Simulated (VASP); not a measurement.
# CoBiO3 (P4mm) in VASP: single point with LDA

Aim: the single point of CoBiO3 with LDA.

Everything below comes from runs of VASP 6.6.1. Logs are shortened: lines on timing, memory, paths and dates and some standing lists are left out, and cuts for length are marked.

**1. The cell of the first run**

The structure is tetragonal, space group P4mm (No. 99). Conventional cell: a = 3.724 Å, b = 3.724 Å, c = 4.021 Å, α = 90.00°, β = 90.00°, γ = 90.00°. Co (site symmetry 4mm) has 6 O at 1.85 to 2.17 Å within 2.5 Å. Bi (site symmetry 4mm) has 12 O at 2.35 to 3.19 Å and 4 Co at 3.15 Å within 3.2 Å. O (site symmetry 2mm) has 2 Co at 1.89 Å and 2 Bi at 2.35 Å within 2.5 Å. Within 2.5 Å of O (site symmetry 4mm) lie 2 Co at 1.85 to 2.17 Å.

**2. Single point, LDA, collinear spin, ferromagnetic start**

The input, INCAR:

```
SYSTEM = CoBiO3
PREC     = Accurate       ! precision mode
ENCUT    = 600            ! plane-wave cutoff, eV
EDIFF    = 1E-6           ! SCF threshold, eV
ISMEAR   = 0              ! smearing method
SIGMA    = 0.15           ! smearing width, eV
LREAL    = .FALSE.        ! projectors in reciprocal space
LASPH    = .TRUE.         ! aspherical terms in the spheres
NELM     = 200            ! most SCF steps
ALGO     = Normal         ! electronic algorithm
ISIF     = 2              ! what is computed and relaxed
LWAVE    = .FALSE.        ! write WAVECAR
LCHARG   = .FALSE.        ! write CHGCAR
ISPIN    = 2              ! spin polarisation
MAGMOM   = 1.8 0 0 0 0    ! initial moments
LORBIT   = 11             ! projections on sites
LMAXMIX  = 4              ! l up to which the mixer works
GGA      = CA             ! functional
NBANDS   = 33             ! bands
GGA_COMPAT= .FALSE.
```

The input, KPOINTS:

```
regular mesh
0
G
  7 7 6
  0 0 0
```

The input, POSCAR:

```
CoBiO3
1.0
    3.7244440000      0.0000000000      0.0000000000
    0.0000000000      3.7244440000      0.0000000000
    0.0000000000      0.0000000000      4.0208320000
Co Bi O
1 1 3
Direct
    0.5000000000      0.5000000000      0.6228070000
    0.0000000000      0.0000000000      0.0509550000
    0.5000000000      0.0000000000      0.6960850000
    0.0000000000      0.5000000000      0.6960850000
    0.5000000000      0.5000000000      0.1625720000
```

Potentials or basis: VASP PAW LDA potentials, release 64 (Co, Bi_d, O).

The run is started by

```bash
> cat potpaw_LDA.64/Co/POTCAR potpaw_LDA.64/Bi_d/POTCAR potpaw_LDA.64/O/POTCAR > POTCAR
> mpirun -np 1 vasp_std > vasp.out
```

OUTCAR:

```text
SYSTEM = CoBiO3
   PREC = Accurate
   ENCUT = 600
   EDIFF = 1E-6
   ISMEAR = 0
   LREAL = .FALSE.
   LASPH = .TRUE.
   NELM = 200
   ISIF = 2
   ISPIN = 2
   LORBIT = 11
   GGA = CA

 ion  position               nearest neighbor table
   1  0.500  0.500  0.623-   5 1.85   4 1.89   3 1.89   3 1.89   4 1.89   5 2.17   2 3.15   2 3.15
                             2 3.15   2 3.15   2 3.50   2 3.50   2 3.50   2 3.50
   2  0.000  0.000  0.051-   3 2.35   4 2.35   4 2.35   3 2.35   5 2.67   5 2.67   5 2.67   5 2.67
                             1 3.15   1 3.15   1 3.15   1 3.15   1 3.50   1 3.50   1 3.50   1 3.50
   3  0.500  0.000  0.696-   1 1.89   1 1.89   2 2.35   2 2.35
   4  0.000  0.500  0.696-   1 1.89   1 1.89   2 2.35   2 2.35
   5  0.500  0.500  0.163-   1 1.85   1 2.17   2 2.67   2 2.67   2 2.67   2 2.67

  LATTYP: Found a simple tetragonal cell.
 ALAT       =     3.7244440000
 C/A-ratio  =     1.0795791264

  Lattice vectors:

 A1 = (   3.7244440000,   0.0000000000,   0.0000000000)
 A2 = (   0.0000000000,   3.7244440000,   0.0000000000)
 A3 = (   0.0000000000,   0.0000000000,   4.0208320000)

Analysis of symmetry for initial positions (statically):
=====================================================================
 Subroutine PRICEL returns:
 Original cell was already a primitive cell.

 Routine SETGRP: Setting up the symmetry group for a
 simple tetragonal supercell.

 Subroutine GETGRP returns: Found  8 space group operations
 (whereof  8 operations were pure point group operations)
 out of a pool of 16 trial point group operations.

The static configuration has the point symmetry C_4v.

Analysis of symmetry for dynamics (positions and initial velocities):
=====================================================================
 Subroutine PRICEL returns:
 Original cell was already a primitive cell.

 Routine SETGRP: Setting up the symmetry group for a
 simple tetragonal supercell.

 Subroutine GETGRP returns: Found  8 space group operations
 (whereof  8 operations were pure point group operations)
 out of a pool of 16 trial point group operations.

The dynamic configuration has the point symmetry C_4v.

Analysis of structural, dynamic, and magnetic symmetry:
=====================================================================
 Subroutine PRICEL returns:
 Original cell was already a primitive cell.

 Routine SETGRP: Setting up the symmetry group for a
 simple tetragonal supercell.

 Subroutine GETGRP returns: Found  8 space group operations
 (whereof  8 operations were pure point group operations)
 out of a pool of 16 trial point group operations.

The overall configuration has the point symmetry C_4v.

 Subroutine INISYM returns: Found  8 space group operations
 (whereof  8 operations are pure point group operations),
 and found     1 'primitive' translations

----------------------------------------------------------------------------------------

                                     Primitive cell

  volume of cell :      55.7749

  direct lattice vectors                    reciprocal lattice vectors
     3.724444000  0.000000000  0.000000000     0.268496452  0.000000000  0.000000000
     0.000000000  3.724444000  0.000000000     0.000000000  0.268496452  0.000000000
     0.000000000  0.000000000  4.020832000     0.000000000  0.000000000  0.248704746

  length of vectors
     3.724444000  3.724444000  4.020832000     0.268496452  0.268496452  0.248704746

  position of ions in fractional coordinates (direct lattice)
     0.500000000  0.500000000  0.622807000
     0.000000000  0.000000000  0.050955000
     0.500000000  0.000000000  0.696085000
     0.000000000  0.500000000  0.696085000
     0.500000000  0.500000000  0.162572000

  ion indices of the primitive-cell ions
   primitive index   ion index
                 1           1
                 2           2
                 3           3
                 4           4
                 5           5

----------------------------------------------------------------------------------------

 KPOINTS: regular mesh

[... 26 lines left out ...]
  0.285714  0.000000  0.000000      4.000000
  0.428571  0.000000  0.000000      4.000000
  0.142857  0.142857  0.000000      4.000000
  0.285714  0.142857  0.000000      8.000000
[... 16 lines left out ...]
  0.285714  0.000000  0.333333      8.000000
  0.428571  0.000000  0.333333      8.000000
 [... further k-points ...]
   k-points           NKPTS =     40   k-points in BZ     NKDIM =     40   number of bands    NBANDS=     33
   number of dos      NEDOS =    301   number of ions     NIONS =      5
   total plane-waves  NPLWV =  28800
   dimension x,y,z NGX =    30 NGY =   30 NGZ =   32
   dimension x,y,z NGXF=    60 NGYF=   60 NGZF=   64
   ions per type =               1   1   3
   NGX,Y,Z   is equivalent  to a cutoff of  13.39, 13.39, 13.23 a.u.
   NGXF,Y,Z  is equivalent  to a cutoff of  26.78, 26.78, 26.46 a.u.
 SYSTEM =  CoBiO3
   PREC   = accura    normal or accurate (medium, high low for compatibility)
   ISTART =      0    job   : 0-new  1-cont  2-samecut
   ICHARG =      2    charge: 1-file 2-atom 10-const
   ISPIN  =      2    spin polarized calculation?
   LNONCOLLINEAR =      F non collinear calculations
   LSORBIT =      F    spin-orbit coupling
   LASPH  =      T    aspherical Exc in radial PAW
   ENCUT  =  600.0 eV  44.10 Ry    6.64 a.u.   7.44  7.44  8.03*2*pi/ulx,y,z
   NELM   =    200;   NELMIN=  2; NELMDL= -5     # of ELM steps
   EDIFF  = 0.1E-05   stopping-criterion for ELM
   LREAL  =      F    real-space projection
   EDIFFG = 0.1E-04   stopping-criterion for IOM
   NSW    =      0    number of steps for IOM
   IBRION =     -1    ionic relax: 0-MD 1-quasi-New 2-CG
   NFREE  =      0    steps in history (QN), initial steepest desc. (CG)
   ISIF   =      2    stress and relaxation
   ISYM   =      2    0-nonsym 1-usesym 2-fastsym
   POTIM  = 0.5000    time-step for ionic-motion
   TEBEG  =    0.0;   TEEND  =   0.0 temperature during run
   PSTRESS=    0.0 pullay stress
   NELECT =      42.0000    total number of electrons
   NUPDOWN=      -1.0000    fix difference up-down
   EMIN   =  10.00;   EMAX   =-10.00  energy-range for DOS
   EFERMI =   0.00;   METHOD = LEGACY
   ISMEAR =     0;   SIGMA  =   0.15  broadening in eV -4-tet -1-fermi 0-gaus
   EFERMI_NEDOS =   21; number of points for ismear=-14 and -15
   IALGO  =     38    algorithm
   IMIX   =      4    mixing-type and parameters
     AMIX     =   0.40;   BMIX     =  1.00
     AMIX_MAG =   1.60;   BMIX_MAG =  1.00
  volume/ion in A,a.u.               =      11.15        75.28
  Fermi-wavevector in a.u.,A,eV,Ry     =   1.489401  2.814560 30.182014  2.218315
  Thomas-Fermi vector in A             =   2.602314
   LORBIT       =     11    0 simple, 1 ext, 2 COOP (PROOUT), +10 PAW based schemes
   GGA     = CA    functional components
   LHFCALC =     F    Hartree Fock is set to
   AEXX    =    0.0000 exact exchange contribution
   IVDW    =     0    specifies the selected vdW correction
   LEPSILON=     F    determine dielectric tensor
   LRPA    =     F    only Hartree local field effects (RPA)
 spin polarized calculation
 Gauss-broadening in eV      SIGMA  =   0.15
  energy-cutoff  :      600.00
  volume of cell :       55.77
 maximum number of plane-waves:      1882
 NGX is ok and might be reduce to    30

 number of electron      41.9999980 magnetization       0.0155405

 Free energy of the ion-electron system (eV)
  ---------------------------------------------------
  ext. energy  EPLUGINS =         0.00000000
  ---------------------------------------------------
  free energy    TOTEN  =       -35.26031171 eV

  energy without entropy =      -35.22362391  energy(sigma->0) =      -35.24196781

 E-fermi :   8.0329     XC(G=0): -12.4853

 val. band max:        8.0237935640   @ k =   0.4286   0.1429   0.0000
 cond. band min:       8.0343816921   @ k =   0.4286   0.1429   0.0000
 fundamental gap:      0.0105881281
 Fermi energy:         8.0328801561

 spin component 1

 k-point     1 :       0.0000    0.0000    0.0000
  band No.  band energies     occupation
      1     -15.0601      1.00000
      2     -14.9618      1.00000
      3     -14.9048      1.00000
      4     -14.9048      1.00000
      5     -14.8574      1.00000
      6     -12.1752      1.00000
[... 853 lines left out ...]
     32      23.0278      0.00000
     33      23.2636      0.00000

 [... further k-points ...]

 spin component 2

 k-point     1 :       0.0000    0.0000    0.0000
  band No.  band energies     occupation
      1     -15.0601      1.00000
      2     -14.9617      1.00000
      3     -14.9047      1.00000
      4     -14.9047      1.00000
      5     -14.8573      1.00000
      6     -12.1742      1.00000
[... 853 lines left out ...]
     32      23.0288      0.00000
     33      23.2645      0.00000

 [... further k-points ...]

------------------------ aborting loop because EDIFF is reached ----------------------------------------

  FORCE on cell =-STRESS in cart. coord.  units (eV):
  Direction    XX          YY          ZZ          XY          YZ          ZX
  --------------------------------------------------------------------------------------
  -------------------------------------------------------------------------------------
  Total       -2.7287874     -2.7287874     -1.8341560      0.0000000     -0.0000000      0.0000000
  in kB      -78.3865331    -78.3865331    -52.6875542      0.0000000     -0.0000000      0.0000000
  external PRESSURE =     -69.8202068 kB  Pullay stress =       0.0000000 kB

 VOLUME and BASIS-vectors are now :
 -----------------------------------------------------------------------------
  energy-cutoff  :      600.00
  volume of cell :       55.77
      direct lattice vectors                 reciprocal lattice vectors
     3.724444000  0.000000000  0.000000000     0.268496452  0.000000000  0.000000000
     0.000000000  3.724444000  0.000000000     0.000000000  0.268496452  0.000000000
     0.000000000  0.000000000  4.020832000     0.000000000  0.000000000  0.248704746

 POSITION                                       TOTAL-FORCE (eV/Angst)
 -----------------------------------------------------------------------------------
      1.86222      1.86222      2.50420        -0.000000      0.000000     -0.247697
      0.00000      0.00000      0.20488        -0.000000      0.000000     -0.100572
      1.86222      0.00000      2.79884        -0.000000      0.000000      0.162495
      0.00000      1.86222      2.79884         0.000000      0.000000      0.162495
      1.86222      1.86222      0.65367        -0.000000      0.000000      0.023279
 -----------------------------------------------------------------------------------
    total drift:                                0.000000      0.000000     -0.000374

  FREE ENERGIE OF THE ION-ELECTRON SYSTEM (eV)
  ---------------------------------------------------
  free  energy   TOTEN  =       -35.2603117130 eV

  energy  without entropy=      -35.2236239116  energy(sigma->0) =      -35.24196781

 total charge

# of ion       s       p       d       tot
------------------------------------------
    1        0.416   0.637   7.337   8.390
    2        1.642   0.855  10.017  12.515
    3        1.558   3.414   0.000   4.972
    4        1.558   3.414   0.000   4.972
    5        1.559   3.355   0.000   4.915
--------------------------------------------------
tot          6.734  11.675  17.355  35.763

 magnetization (x)

# of ion       s       p       d       tot
------------------------------------------
    1        0.000   0.000   0.012   0.012
    2        0.000   0.000   0.000   0.000
    3        0.000   0.000   0.000   0.000
    4        0.000   0.000   0.000   0.000
    5        0.000   0.001   0.000   0.001
--------------------------------------------------
tot          0.000   0.002   0.012   0.015
```

Wall time 5.4 min (1 thread of AMD EPYC 7R43 (Zen 3), shared host); peak memory 0.22 GiB.

Results:

* Free energy: -35.2603 eV
* Pressure: -7.0 GPa
* Largest force: 0.248 eV/Å
* Band gap on the k mesh: zero (filled and empty bands overlap)
* Net moment: 0.02 μB per cell
* Valence electrons inside the program's atomic spheres: Co 8.39; Bi 12.52; O 4.97, 4.92 (each value once)

Forces in eV/Å, atoms in the order of the input:
```
Co   0.000  0.000 -0.248
Bi   0.000  0.000 -0.101
O    0.000  0.000  0.162
O    0.000  0.000  0.162
O    0.000  0.000  0.023
```

Levels at points of the mesh, in eV from the Fermi level:
Spin up:
```tsv
k point	band 17	band 18	band 19	band 20	band 21	band 22	band 23	band 24	band 25	band 26
(0.00, 0.00, 0.00)	-2.81	-2.76	-1.55	-0.71	-0.71	-0.12	-0.09	3.88	6.08	6.08
(0.00, 0.00, 0.50)	-2.79	-2.20	-1.55	-0.17	-0.17	-0.12	0.71	1.44	5.14	5.14
```
Spin down:
```
           k point  band 19  band 20  band 21  band 22  band 23  band 24
(0.00, 0.00, 0.00)    -1.54    -0.70    -0.70    -0.11    -0.08     3.88
(0.00, 0.00, 0.50)    -1.54    -0.16    -0.16    -0.11     0.71     1.45
```

Caveat: the cell stands under tension; the moments typed at the start vanished in this run; spin-orbit coupling is left out, which moves the levels of the heavy elements; semilocal functionals often make such compounds metallic where correlation or magnetic order opens a gap, which also shifts bond lengths. With open d or f shells a metallic result of LDA can be an artefact of self-interaction; +U or a hybrid may open a gap.
